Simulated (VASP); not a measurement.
A run of VASP 6.6.1:

The input INCAR:

```
ALGO     = Normal         # electronic algorithm
EDIFF    = 1E-6           # SCF threshold, eV
ENCUT    = 520            # plane-wave cutoff, eV
GGA      = PE             # functional
ISIF     = 2              # what is computed and relaxed
ISMEAR   = 0              # smearing method
ISPIN    = 2              # spin polarisation
LASPH    = True           # aspherical terms in the spheres
LCHARG   = True           # write CHGCAR
LELF     = True           # ELF
LMAXMIX  = 4              # l up to which the mixer works
LORBIT   = 11             # projections on sites
LREAL    = Auto         
LUSENCCL = False        
LVHAR    = True         
LWAVE    = False          # write WAVECAR
MAGMOM   = 0 0 0 0 0 0 0 0 0 0 0 0 0 0 0 0 0 0 0.2 0 0 0 0 0 0.2 0 0 0 0 0 0 0 0 0 0 0 0 0 0 0 0 0.2 0 0 0 0 0 0 0.2 # initial moments
NBANDS   = 242            # bands
NELM     = 150            # most SCF steps
PREC     = Accurate       # precision mode
SIGMA    = 0.05           # smearing width, eV
```

File KPOINTS:

```
k-points
0
Gamma
  2 1 1
```

File POSCAR:

```
HW16S32
1.0
   -3.1580000000     -5.4698160000     -0.0000010000
    9.4740000000     -5.4698160000      0.0000000000
    0.0000000000      1.8232720000     12.3266670000
W S H
16 32 1
Direct
    0.0042831395      0.0014109470      0.0005355143
    0.5034999794      0.0011753739      0.0007869317
    0.2512838319      0.2517292946      0.0015278296
    0.3772795251      0.1256786095      0.5030383365
    0.7529983090      0.2519098635      0.0006236264
    0.8773583541      0.1260310168      0.5028483326
    0.5042494597      0.5007314714     -0.0012212089
    0.6277678629      0.3760443761      0.5034843405
    0.0058115823      0.5009489108      0.0007962232
    0.1272289813      0.3758078726      0.5034470636
    0.7548965420      0.7510518862      0.0003824491
    0.8771764783      0.6259079265      0.5030180445
    0.2547910155      0.7504945213      0.0004199647
    0.3769131848      0.6259167350      0.5032917132
    0.1271666691      0.8756004164      0.5026260763
    0.6271882724      0.8757738133      0.5025936876
    0.0950535955      0.0318343172      0.3749931585
    0.5951535123      0.0319998446      0.3750251033
    0.3458217958      0.2818668215      0.3759093463
    0.4708170308      0.1574687658      0.8733700285
    0.8453686930      0.2823444953      0.3752640745
    0.9711803273      0.1575482069      0.8728076445
    0.5945756799      0.5319473575      0.3752958121
    0.7232361963      0.4082750810      0.8725043340
    0.0949003937      0.5320052271      0.3757331679
    0.2220892591      0.4069021599      0.8724862558
    0.8449374962      0.7817862274      0.3748316070
    0.9722177630      0.6576577585      0.8724582802
    0.3450499094      0.7815954613      0.3749522702
    0.4729728311      0.6566892293      0.8722424677
    0.2218921232      0.9070949902      0.8729334991
    0.7220965876      0.9074412474      0.8732349836
    0.1592022363      0.0530286506      0.6306120218
    0.6595484608      0.0531298110      0.6305763962
    0.4095399992      0.3031222292      0.6312272703
    0.5356462135      0.1782923407      0.1286522679
    0.9097591029      0.3031657197      0.6310873979
    0.0337071725      0.1786499138      0.1290175650
    0.6594304565      0.5536954869      0.6309685572
    0.7865087535      0.4285865916      0.1285103850
    0.1592098017      0.5532803359      0.6312857689
    0.2699745498      0.4247326024      0.1333304035
    0.9093819517      0.8033745153      0.6305437057
    0.0364082143      0.6792938541      0.1285386465
    0.4092888363      0.8035376420      0.6306106225
    0.5368421382      0.6777373147      0.1276837457
    0.2860724619      0.9279667267      0.1286497092
    0.7866374325      0.9284107863      0.1282051581
    0.1577550655      0.3880022631      0.2201198958
```

Potentials or basis: VASP PAW PBE potentials, release 64 (W_sv, S, H).

Run with:

```sh
$ cat potpaw_PBE.64/W_sv/POTCAR potpaw_PBE.64/S/POTCAR potpaw_PBE.64/H/POTCAR > POTCAR
$ mpirun -np 1 vasp_std > vasp.out
```

Hardware: 1 × NVIDIA H100 80GB with 1 thread of AMD EPYC 7R13 Processor (Zen 3), with other jobs on the host.

Problem. Estimate the wall time of this run.

Solution. It took 4.1 min on 1 × NVIDIA H100 80GB with 1 thread of AMD EPYC 7R13 Processor (Zen 3) (shared host), peak memory 2.1 GiB. Counts: scf iterations 18, k points 2.
